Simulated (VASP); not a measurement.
# Ge in VASP: a series of runs, part 2 of 2

VASP 6.6.1. The steps go on from the part before.

**3. Single point, PBE (strained)**

Contents of INCAR:

```
SYSTEM = Ge
  PREC = Accurate
  ENCUT = 520
  EDIFF = 1E-6
  ISMEAR = 0
  SIGMA = 0.1
  LREAL = .FALSE.
  LASPH = .TRUE.
  NELM = 100
  ALGO = Normal
  ISIF = 2
  LWAVE = .FALSE.
  LCHARG = .FALSE.
  GGA = PE
  NBANDS = 13
```

Contents of KPOINTS:

```
Automatic mesh
0
G
  16 16 16
  0 0 0
```

Contents of POSCAR:

```
Ge
1.0
    0.0000000000      2.0798739688      2.1113493766
    2.0798739688      0.0000000000      2.1113493766
    2.0798739688      2.0798739688      0.0000000000
Ge
1
Direct
    0.0000000000      0.0000000000      0.0000000000
```

Potentials or basis: VASP PAW PBE potentials, release 64 (Ge_d).

Launch:

```bash
$ cat potpaw_PBE.64/Ge_d/POTCAR > POTCAR
$ mpirun -np 1 vasp_std > vasp.out
```

OUTCAR:

```text
SYSTEM = Ge
   PREC = Accurate
   ENCUT = 520
   EDIFF = 1E-6
   ISMEAR = 0
   LREAL = .FALSE.
   LASPH = .TRUE.
   NELM = 100
   ISIF = 2
   GGA = PE

 ion  position               nearest neighbor table
   1  0.000  0.000  0.000-

  LATTYP: Found a body centered tetragonal cell.
 ALAT       =     2.9413859747
 C/A-ratio  =     1.4356153152

  Lattice vectors:

 A1 = (  -2.0798739688,   0.0000000000,   2.1113493766)
 A2 = (   2.0798739688,   0.0000000000,   2.1113493766)
 A3 = (   0.0000000000,   2.0798739688,  -2.1113493766)

Analysis of symmetry for initial positions (statically):
=====================================================================
 Subroutine PRICEL returns:
 Original cell was already a primitive cell.

 Routine SETGRP: Setting up the symmetry group for a
 body centered tetragonal supercell.

 Subroutine GETGRP returns: Found 16 space group operations
 (whereof 16 operations were pure point group operations)
 out of a pool of 16 trial point group operations.

The static configuration has the point symmetry D_4h.

Analysis of symmetry for dynamics (positions and initial velocities):
[... 168 lines left out ...]
      2     -17.5796      2.00000
      3     -17.5796      2.00000
      4     -17.5311      2.00000
      5     -17.5231      2.00000
      6      -6.2963      2.00000
      7      16.4699      0.00000
      8      16.4699      0.00000
      9      16.4832      0.00000
     10      21.3710      0.00000
     11      21.4918      0.00000
     12      21.4918      0.00000
     13      22.3836      0.00000
[... 354 lines left out ...]
  band No.  band energies     occupation
      1     -17.5809      2.00000
      2     -17.5780      2.00000
      3     -17.5747      2.00000
      4     -17.5286      2.00000
      5     -17.5260      2.00000
      6      -6.0268      2.00000
      7      14.5179      0.00000
      8      15.0756      0.00000
      9      16.5349      0.00000
     10      20.4312      0.00000
     11      21.7340      0.00000
     12      22.5254      0.00000
     13      25.1668      0.00000

 [... further k-points ...]

------------------------ aborting loop because EDIFF is reached ----------------------------------------

  FORCE on cell =-STRESS in cart. coord.  units (eV):
  Direction    XX          YY          ZZ          XY          YZ          ZX
  --------------------------------------------------------------------------------------
  -------------------------------------------------------------------------------------
  Total        0.5426460      0.5426460      0.6277418      0.0000000      0.0000000      0.0000000
  in kB       47.5951880     47.5951880     55.0588964      0.0000000      0.0000000      0.0000000
  external PRESSURE =      50.0830908 kB  Pullay stress =       0.0000000 kB

 VOLUME and BASIS-vectors are now :
 -----------------------------------------------------------------------------
  energy-cutoff  :      520.00
  volume of cell :       18.27
      direct lattice vectors                 reciprocal lattice vectors
     0.000000000  2.079873969  2.111349377    -0.240399182  0.240399182  0.236815378
     2.079873969  0.000000000  2.111349377     0.240399182 -0.240399182  0.236815378
     2.079873969  2.079873969  0.000000000     0.240399182  0.240399182 -0.236815378

 POSITION                                       TOTAL-FORCE (eV/Angst)
 -----------------------------------------------------------------------------------
      0.00000      0.00000      0.00000         0.000000      0.000000      0.000000
 -----------------------------------------------------------------------------------
    total drift:                               -0.000000      0.000000     -0.000000

  FREE ENERGIE OF THE ION-ELECTRON SYSTEM (eV)
  ---------------------------------------------------
  free  energy   TOTEN  =        -4.1686159447 eV

  energy  without entropy=       -4.1660526291  energy(sigma->0) =       -4.16733429
```

It took 20 s on 1 thread of Intel Xeon 6975P-C (Granite Rapids), shared host; peak memory 0.19 GiB.

Results:

```
Free energy            : -4.1686 eV
Pressure               : 5.0 GPa
Band gap on the k mesh : zero (bands 7 and 8 overlap by 11.86 eV)
```

Levels at points of the mesh, in eV from the Fermi level:
```
           k point  band 4  band 5  band 6  band 7  band 8  band 9  band 10  band 11
(0.00, 0.00, 0.00)  -24.78  -24.78  -13.55    9.22    9.22    9.23    14.12    14.24
(0.50, 0.00, 0.00)  -24.73  -24.73   -8.05   -5.83    6.89    7.21    12.29    12.81
(0.50, 0.50, 0.00)  -24.71  -24.71   -5.81   -4.64    2.78    2.78     6.65     6.78
(0.50, 0.00, 0.50)  -24.72  -24.71   -5.52   -4.47    2.47    2.61     6.36     6.59
```

Caveat: the cell differs from its parent crystal (strained); the cell stands under pressure.

**4. Single point, PBE (strained)**

Contents of INCAR:

```
SYSTEM = Ge
PREC     = Accurate       ! precision mode
ENCUT    = 520            ! plane-wave cutoff, eV
EDIFF    = 1E-7           ! SCF threshold, eV
ISMEAR   = 0              ! smearing method
SIGMA    = 0.1            ! smearing width, eV
LREAL    = .FALSE.        ! projectors in reciprocal space
LASPH    = .TRUE.         ! aspherical terms in the spheres
NELM     = 60             ! most SCF steps
ALGO     = Fast           ! electronic algorithm
ISIF     = 2              ! what is computed and relaxed
LWAVE    = .FALSE.        ! write WAVECAR
LCHARG   = .FALSE.        ! write CHGCAR
GGA      = PE             ! functional
NBANDS   = 13             ! bands
ISYM     = 0
```

Contents of KPOINTS:

```
Automatic mesh
0
G
  18 18 16
  0 0 0
```

Contents of POSCAR:

```
Ge
1.0
    0.0000000000      2.0748588871      2.0748588871
    2.0748588871      0.0000000000      2.0748588871
    1.9909244661      1.9909244661      0.0839344210
Ge
1
Direct
    0.0000000000      0.0000000000      0.0000000000
```

Launch:

```bash
$ cat potpaw_PBE.64/Ge_d/POTCAR > POTCAR
$ mpirun -np 1 vasp_std > vasp.out
```

It took 3.8 min on 1 thread of Intel Xeon 6975P-C (Granite Rapids), shared host; peak memory 0.61 GiB.

It converged, with:

* Free energy: -4.0800 eV
* Pressure: 13.8 GPa
* Band gap on the k mesh: zero (bands 7 and 8 overlap by 12.28 eV)

Stress tensor (GPa, compression positive):
```
13.89  1.35 -1.34
 1.35 13.89 -1.34
-1.34 -1.34 13.62
```

Levels at points of the mesh, in eV from the Fermi level:
```csv
k point,band 4,band 5,band 6,band 7,band 8,band 9,band 10,band 11
"(0.00, 0.00, 0.00)",-24.84,-24.84,-14.35,9.50,9.50,10.94,14.06,14.06
"(0.50, 0.00, 0.00)",-24.79,-24.76,-8.53,-6.50,7.73,8.23,12.90,13.44
"(0.00, 0.50, 0.00)",-24.79,-24.76,-8.53,-6.50,7.73,8.23,12.90,13.44
"(0.50, 0.50, 0.00)",-24.76,-24.75,-5.54,-4.99,2.06,3.52,6.09,7.49
"(0.00, 0.00, 0.50)",-24.76,-24.76,-7.40,-6.15,6.73,6.74,12.27,12.49
"(0.50, 0.00, 0.50)",-24.75,-24.75,-5.54,-4.99,2.06,3.52,6.09,7.49
"(0.00, 0.50, 0.50)",-24.75,-24.75,-5.54,-4.99,2.06,3.52,6.09,7.49
"(0.50, 0.50, 0.50)",-24.79,-24.76,-8.53,-6.50,7.73,8.23,12.90,13.44
```

Caveat: the cell differs from its parent crystal (strained); the cell stands under pressure.

**5. Overview**

```tsv
level	cell	k mesh	gap on the mesh (eV)	pressure (GPa)
r2SCAN	a = 3.020 Å, angles 60.0°, 1 atom	18 × 18 × 18	none	-1.7
PBE	a = 2.964, b = 2.964, c = 2.941 Å, angles 60.2, 60.2, 59.5°, 1 atom	16 × 16 × 16	none	5.0
PBE	a = 2.934, b = 2.934, c = 2.817 Å, angles 58.6, 58.6, 60.0°, 1 atom	18 × 18 × 16	none	13.8
```

Alike in all rows: task single point; potentials or basis VASP PAW PBE potentials, release 64 (Ge_d); no spin polarisation; cutoff (eV) 520; smearing gaussian 0.1 eV.

Caveats: the cell stands under pressure (at least some runs); the PAW data sets were made with another functional, which shifts forces and pressure a little (at least some runs).

Total energies depend on the potentials used, so only differences within one code and one set of settings carry meaning.
